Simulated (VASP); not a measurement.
# B9H2N10 in VASP: single point with PBE

Aim: the single point of B9H2N10 with PBE.

All numbers are computed with VASP 6.6.1; they aren't measurements. Logs are shortened: lines on timing, memory, paths and dates and some standing lists are left out, and cuts for length are marked.

## Step 1: The cell of the first run

The cell holds a slab with vacuum, 21 atoms: a = 7.530 Å, b = 7.530 Å, c = 11.000 Å, α = 90.00°, β = 90.00°, γ = 120.00°.

## Step 2: Single point, PBE, collinear spin

Contents of INCAR:

```
SYSTEM = B9H2N10
PREC     = Accurate       ! precision mode
ENCUT    = 520            ! plane-wave cutoff, eV
EDIFF    = 1E-6           ! SCF threshold, eV
ISMEAR   = -1             ! smearing method
SIGMA    = 0.02           ! smearing width, eV
LREAL    = .False.        ! projectors in reciprocal space
LASPH    = .True.         ! aspherical terms in the spheres
NELM     = 200            ! most SCF steps
ALGO     = Normal         ! electronic algorithm
ISIF     = 2              ! what is computed and relaxed
LWAVE    = .False.        ! write WAVECAR
LCHARG   = .False.        ! write CHGCAR
ISPIN    = 2              ! spin polarisation
MAGMOM   = 0 0 0 0 0 0 0 0 0 0 0 0 0 0 0 0 0 0 1 0 0 ! initial moments
LORBIT   = 11             ! projections on sites
GGA      = PE             ! functional
NBANDS   = 60             ! bands
GGA_COMPAT= .False.      
NELMDL   = -8
```

Contents of KPOINTS:

```
regular mesh
0
Gamma
  2 2 1
  0 0 0
```

Contents of POSCAR:

```
B9H2N10
1.0
    7.5300000000      0.0000000000      0.0000000000
   -3.7650000000      6.5211710000      0.0000000000
    0.0000000000      0.0000000000     11.0000000000
B N H
9 10 2
Direct
    0.0146759587      0.0163155164      0.0813896731
    0.0142470394      0.3504383184      0.0784152468
    0.0152283980      0.6809141905      0.0778684738
    0.3503724938      0.0162214650      0.0800843334
    0.3458266588      0.3488371854      0.0794102156
    0.3483644487      0.6829345399      0.0715631280
    0.6807949797      0.0170631970      0.0805204380
    0.6836923077      0.3494729197      0.1203031118
    0.6822480351      0.6852973684      0.0792280936
    0.2371228510      0.1271471969      0.0825554421
    0.2370384397      0.4604122237      0.0718195918
    0.2376508897      0.7938238736      0.0717193505
    0.5692559512      0.1244900365      0.0886047018
    0.5690770121      0.4620681970      0.0856652368
    0.5708670719      0.7943585881      0.0728768682
    0.9039513712      0.1270740465      0.0820363454
    0.9066994399      0.4619185901      0.0839979154
    0.9038699178      0.7938451379      0.0818637865
    0.6698090457      0.3753924153      0.2650027039
    0.7506313253      0.5199611414      0.3007430867
    0.5300900645      0.2955209523      0.3070597568
```

Potentials or basis: VASP PAW PBE potentials, release 64 (B, N, H).

Command:

```
$ cat potpaw_PBE.64/B/POTCAR potpaw_PBE.64/N/POTCAR potpaw_PBE.64/H/POTCAR > POTCAR
$ mpirun -np 1 vasp_std > vasp.out
```

OUTCAR:

```text
SYSTEM = B9H2N10
   PREC = Accurate
   ENCUT = 520
   EDIFF = 1E-6
   ISMEAR = -1
   LREAL = .False.
   LASPH = .True.
   NELM = 200
   ISIF = 2
   ISPIN = 2
   LORBIT = 11
   GGA = PE
   NELMDL = -8

 ion  position               nearest neighbor table
   1  0.015  0.016  0.081-  16 1.44  10 1.45  18 1.45
   2  0.014  0.350  0.078-  17 1.43  11 1.45  16 1.46
   3  0.015  0.681  0.078-  17 1.43  12 1.45  18 1.46
   4  0.350  0.016  0.080-  13 1.43  12 1.45  10 1.46
   5  0.346  0.349  0.079-  11 1.44  10 1.45  14 1.46
   6  0.348  0.683  0.072-  12 1.45  15 1.45  11 1.45
   7  0.681  0.017  0.081-  13 1.43  15 1.45  16 1.46
   8  0.684  0.349  0.120-  13 1.51  17 1.51  14 1.53  19 1.61
   9  0.682  0.685  0.079-  15 1.44  18 1.45  14 1.46
  10  0.237  0.127  0.083-   5 1.45   1 1.45   4 1.46
  11  0.237  0.460  0.072-   5 1.44   6 1.45   2 1.45
  12  0.238  0.794  0.072-   6 1.45   3 1.45   4 1.45
  13  0.569  0.124  0.089-   4 1.43   7 1.43   8 1.51
  14  0.569  0.462  0.086-   9 1.46   5 1.46   8 1.53
  15  0.571  0.794  0.073-   9 1.44   6 1.45   7 1.45
  16  0.904  0.127  0.082-   1 1.44   7 1.46   2 1.46
  17  0.907  0.462  0.084-   2 1.43   3 1.43   8 1.51
  18  0.904  0.794  0.082-   9 1.45   1 1.45   3 1.46
  19  0.670  0.375  0.265-  20 1.02  21 1.02   8 1.61
  20  0.751  0.520  0.301-  19 1.02
  21  0.530  0.296  0.307-  19 1.02

  LATTYP: Found a hexagonal cell.
 ALAT       =     7.5300000000
 C/A-ratio  =     1.4608233732

  Lattice vectors:

 A1 = (   7.5300000000,   0.0000000000,   0.0000000000)
 A2 = (  -3.7650000000,   6.5211710000,   0.0000000000)
 A3 = (   0.0000000000,   0.0000000000,  11.0000000000)

Analysis of symmetry for initial positions (statically):
=====================================================================
 Subroutine PRICEL returns:
 Original cell was already a primitive cell.

 Routine SETGRP: Setting up the symmetry group for a
 hexagonal supercell.

 Subroutine GETGRP returns: Found  1 space group operations
 (whereof  1 operations were pure point group operations)
 out of a pool of 24 trial point group operations.

The static configuration has the point symmetry C_1 .

Analysis of symmetry for dynamics (positions and initial velocities):
=====================================================================
 Subroutine PRICEL returns:
 Original cell was already a primitive cell.

 Routine SETGRP: Setting up the symmetry group for a
 hexagonal supercell.

 Subroutine GETGRP returns: Found  1 space group operations
 (whereof  1 operations were pure point group operations)
 out of a pool of 24 trial point group operations.

The dynamic configuration has the point symmetry C_1 .

Analysis of structural, dynamic, and magnetic symmetry:
=====================================================================
 Subroutine PRICEL returns:
 Original cell was already a primitive cell.

 Routine SETGRP: Setting up the symmetry group for a
 hexagonal supercell.

 Subroutine GETGRP returns: Found  1 space group operations
 (whereof  1 operations were pure point group operations)
 out of a pool of 24 trial point group operations.

The overall configuration has the point symmetry C_1 .

 Subroutine INISYM returns: Found  1 space group operations
 (whereof  1 operations are pure point group operations),
 and found     1 'primitive' translations

----------------------------------------------------------------------------------------

                                     Primitive cell

  volume of cell :     540.1486

  direct lattice vectors                    reciprocal lattice vectors
     7.530000000  0.000000000  0.000000000     0.132802125  0.076673346  0.000000000
    -3.765000000  6.521171000  0.000000000     0.000000000  0.153346692  0.000000000
     0.000000000  0.000000000 11.000000000     0.000000000  0.000000000  0.090909091

  length of vectors
     7.530000000  7.529999748 11.000000000     0.153346687  0.153346692  0.090909091

  position of ions in fractional coordinates (direct lattice)
[... 77 lines left out ...]
  0.500000  0.500000  0.000000      1.000000
   k-points           NKPTS =      4   k-points in BZ     NKDIM =      4   number of bands    NBANDS=     60
   number of dos      NEDOS =    301   number of ions     NIONS =     21
   total plane-waves  NPLWV = 263424
   dimension x,y,z NGX =    56 NGY =   56 NGZ =   84
   dimension x,y,z NGXF=   112 NGYF=  112 NGZF=  168
   ions per type =               9  10   2
   NGX,Y,Z   is equivalent  to a cutoff of  12.36, 12.36, 12.70 a.u.
   NGXF,Y,Z  is equivalent  to a cutoff of  24.73, 24.73, 25.39 a.u.
 SYSTEM =  B9H2N10
   PREC   = accura    normal or accurate (medium, high low for compatibility)
   ISTART =      0    job   : 0-new  1-cont  2-samecut
   ICHARG =      2    charge: 1-file 2-atom 10-const
   ISPIN  =      2    spin polarized calculation?
   LNONCOLLINEAR =      F non collinear calculations
   LSORBIT =      F    spin-orbit coupling
   LASPH  =      T    aspherical Exc in radial PAW
   ENCUT  =  520.0 eV  38.22 Ry    6.18 a.u.  14.00 14.00 20.45*2*pi/ulx,y,z
   NELM   =    200;   NELMIN=  2; NELMDL= -8     # of ELM steps
   EDIFF  = 0.1E-05   stopping-criterion for ELM
   LREAL  =      F    real-space projection
   EDIFFG = 0.1E-04   stopping-criterion for IOM
   NSW    =      0    number of steps for IOM
   IBRION =     -1    ionic relax: 0-MD 1-quasi-New 2-CG
   NFREE  =      0    steps in history (QN), initial steepest desc. (CG)
   ISIF   =      2    stress and relaxation
   ISYM   =      2    0-nonsym 1-usesym 2-fastsym
   POTIM  = 0.5000    time-step for ionic-motion
   TEBEG  =    0.0;   TEEND  =   0.0 temperature during run
   PSTRESS=    0.0 pullay stress
   NELECT =      79.0000    total number of electrons
   NUPDOWN=      -1.0000    fix difference up-down
   EMIN   =  10.00;   EMAX   =-10.00  energy-range for DOS
   EFERMI =   0.00;   METHOD = LEGACY
   ISMEAR =    -1;   SIGMA  =   0.02  broadening in eV -4-tet -1-fermi 0-gaus
   EFERMI_NEDOS =   21; number of points for ismear=-14 and -15
   IALGO  =     38    algorithm
   IMIX   =      4    mixing-type and parameters
     AMIX     =   0.40;   BMIX     =  1.00
     AMIX_MAG =   1.60;   BMIX_MAG =  1.00
  volume/ion in A,a.u.               =      25.72       173.58
  Fermi-wavevector in a.u.,A,eV,Ry     =   0.862540  1.629965 10.122407  0.743976
  Thomas-Fermi vector in A             =   1.980358
   LORBIT       =     11    0 simple, 1 ext, 2 COOP (PROOUT), +10 PAW based schemes
   GGA     = PE    functional components
   LHFCALC =     F    Hartree Fock is set to
   AEXX    =    0.0000 exact exchange contribution
   IVDW    =     0    specifies the selected vdW correction
   LEPSILON=     F    determine dielectric tensor
   LRPA    =     F    only Hartree local field effects (RPA)
 spin polarized calculation
  energy-cutoff  :      520.00
  volume of cell :      540.15
 maximum number of plane-waves:     14526
   NGX = 29   NGY = 29   NGZ = 41

 number of electron      79.0000000 magnetization       0.9999978

 Free energy of the ion-electron system (eV)
  ---------------------------------------------------
  ext. energy  EPLUGINS =         0.00000000
  ---------------------------------------------------
  free energy    TOTEN  =      -172.08237502 eV

  energy without entropy =     -172.08236982  energy(sigma->0) =     -172.08237242

 E-fermi :  -2.5826     XC(G=0):  -4.1941

 val. band max:       -2.7845183050   @ k =   0.0000   0.0000   0.0000
 cond. band min:      -2.3809686226   @ k =   0.5000   0.5000   0.0000
 fundamental gap:      0.4035496824
 Fermi energy:        -2.5825576805

 spin component 1

 k-point     1 :       0.0000    0.0000    0.0000
  band No.  band energies     occupation
      1     -20.6715      1.00000
      2     -19.5462      1.00000
      3     -18.7076      1.00000
      4     -18.6888      1.00000
      5     -18.6359      1.00000
      6     -18.5714      1.00000
[... 205 lines left out ...]
     50       3.7408      0.00000
     51       3.9707      0.00000
 Fermi energy:        -2.5825576805

 spin component 2

 k-point     1 :       0.0000    0.0000    0.0000
  band No.  band energies     occupation
      1     -20.5690      1.00000
      2     -19.1539      1.00000
      3     -18.6679      1.00000
      4     -18.6599      1.00000
      5     -18.5813      1.00000
      6     -18.4748      1.00000
[... 205 lines left out ...]
     50       3.8146      0.00000
     51       4.0743      0.00000
 [bands above 51 left out]

------------------------ aborting loop because EDIFF is reached ----------------------------------------

  FORCE on cell =-STRESS in cart. coord.  units (eV):
  Direction    XX          YY          ZZ          XY          YZ          ZX
  --------------------------------------------------------------------------------------
  -------------------------------------------------------------------------------------
  Total        2.5578498      2.6320478     -0.2576825      0.1641164     -0.0785744     -0.0266813
  in kB        7.5870398      7.8071244     -0.7643323      0.4867986     -0.2330658     -0.0791416
  external PRESSURE =       4.8766107 kB  Pullay stress =       0.0000000 kB

 VOLUME and BASIS-vectors are now :
 -----------------------------------------------------------------------------
  energy-cutoff  :      520.00
  volume of cell :      540.15
      direct lattice vectors                 reciprocal lattice vectors
     7.530000000  0.000000000  0.000000000     0.132802125  0.076673346  0.000000000
    -3.765000000  6.521171000  0.000000000     0.000000000  0.153346692  0.000000000
     0.000000000  0.000000000 11.000000000     0.000000000  0.000000000  0.090909091

 POSITION                                       TOTAL-FORCE (eV/Angst)
 -----------------------------------------------------------------------------------
      0.04908      0.10640      0.89529         0.002218     -0.005625     -0.013314
     -1.21212      2.28527      0.86257        -0.008321     -0.010729      0.001893
     -2.44897      4.44036      0.85655        -0.012314     -0.005066     -0.005088
      2.57723      0.10578      0.88093         0.031791     -0.002437     -0.010842
      1.29070      2.27483      0.87351         0.017185     -0.017955      0.006823
      0.05194      4.45353      0.78719        -0.003481      0.004677     -0.016428
[... 13 lines left out ...]
      3.69460      3.39076      3.30817        -0.001085     -0.034578     -0.005008
      2.87894      1.92714      3.37766         0.053441      0.034061     -0.054402
 -----------------------------------------------------------------------------------
    total drift:                                0.000850      0.000458      0.000036

  FREE ENERGIE OF THE ION-ELECTRON SYSTEM (eV)
  ---------------------------------------------------
  free  energy   TOTEN  =      -172.0823750184 eV

  energy  without entropy=     -172.0823698228  energy(sigma->0) =     -172.08237242

 total charge

# of ion       s       p       d       tot
------------------------------------------
    1        0.742   1.422   0.000   2.164
    2        0.743   1.426   0.000   2.168
    3        0.742   1.424   0.000   2.166
    4        0.741   1.423   0.000   2.164
    5        0.743   1.427   0.000   2.171
    6        0.742   1.420   0.000   2.162
[... 13 lines left out ...]
   20        0.637   0.081   0.000   0.718
   21        0.636   0.081   0.000   0.716
--------------------------------------------------
tot         20.184  40.523   0.000  60.707

 magnetization (x)

# of ion       s       p       d       tot
------------------------------------------
    1       -0.001  -0.003   0.000  -0.003
    2       -0.000  -0.002   0.000  -0.002
    3       -0.000  -0.000   0.000  -0.001
    4       -0.000  -0.001   0.000  -0.001
    5       -0.002  -0.001   0.000  -0.002
    6       -0.000   0.002   0.000   0.002
[... 13 lines left out ...]
   20       -0.007   0.005   0.000  -0.001
   21       -0.007   0.005   0.000  -0.001
--------------------------------------------------
tot          0.003   0.690   0.000   0.694
```

It took 14 min on 1 thread of Oxide Virtual Turin-like, shared host; peak memory 0.84 GiB.

Results:

```
Free energy                                           : -172.0824 eV
Largest force                                         : 0.105 eV/Å
Band gap on the k mesh                                : 0.40 eV (least direct gap 0.53 eV)
Net moment                                            : 1.00 μB per cell
Site moments                                          : B -0.00, +0.00, -0.01 (each value once); N +0.02, +0.01, +0.23, +0.38 (each value once); H -0.00 μB
Valence electrons inside the program's atomic spheres : B 2.16, 2.17, 2.06 (each value once); N 4.00, 4.01, 3.94, 3.85 (each value once); H 0.72
```

Forces in eV/Å, atoms in the order of the input:
```
B    0.002 -0.006 -0.013
B   -0.008 -0.011  0.002
B   -0.012 -0.005 -0.005
B    0.032 -0.002 -0.011
B    0.017 -0.018  0.007
B   -0.003  0.005 -0.016
B   -0.031 -0.001 -0.010
B    0.004 -0.023  0.002
B    0.009  0.011  0.000
N    0.022  0.052 -0.001
N    0.006 -0.004  0.005
N    0.009  0.016  0.003
N    0.001  0.025 -0.008
N   -0.001 -0.012 -0.001
N   -0.010 -0.017  0.002
N   -0.010  0.058  0.004
N   -0.015 -0.013  0.040
N    0.011 -0.018  0.001
N   -0.077 -0.036  0.061
H   -0.001 -0.035 -0.005
H    0.053  0.034 -0.054
```

Levels at points of the mesh, in eV from the valence-band top:
Spin up:
| k point | band 38 | band 39 | band 40 | band 41 | band 42 | band 43 |
| --- | --- | --- | --- | --- | --- | --- |
| (0.00, 0.00, 0.00) | -0.90 | -0.13 | -0.04 | 3.96 | 4.50 | 5.15 |
| (0.50, 0.00, 0.00) | -0.90 | -0.79 | -0.36 | 4.67 | 4.80 | 4.94 |
| (0.00, 0.50, 0.00) | -0.88 | -0.82 | -0.36 | 4.67 | 4.81 | 4.94 |
| (0.50, 0.50, 0.00) | -0.96 | -0.76 | -0.28 | 4.59 | 4.68 | 5.13 |
Spin down:
```tsv
k point	band 37	band 38	band 39	band 40	band 41	band 42
(0.00, 0.00, 0.00)	-1.15	-0.31	0.00	0.53	4.01	4.51
(0.50, 0.00, 0.00)	-1.16	-0.82	-0.43	0.47	4.70	4.86
(0.00, 0.50, 0.00)	-1.16	-0.82	-0.42	0.46	4.70	4.87
(0.50, 0.50, 0.00)	-1.13	-0.94	-0.24	0.40	4.65	4.73
```

Caveat: the k points lie up to 0.48 Å⁻¹ apart; there is no dipole correction, which matters where the two faces differ.
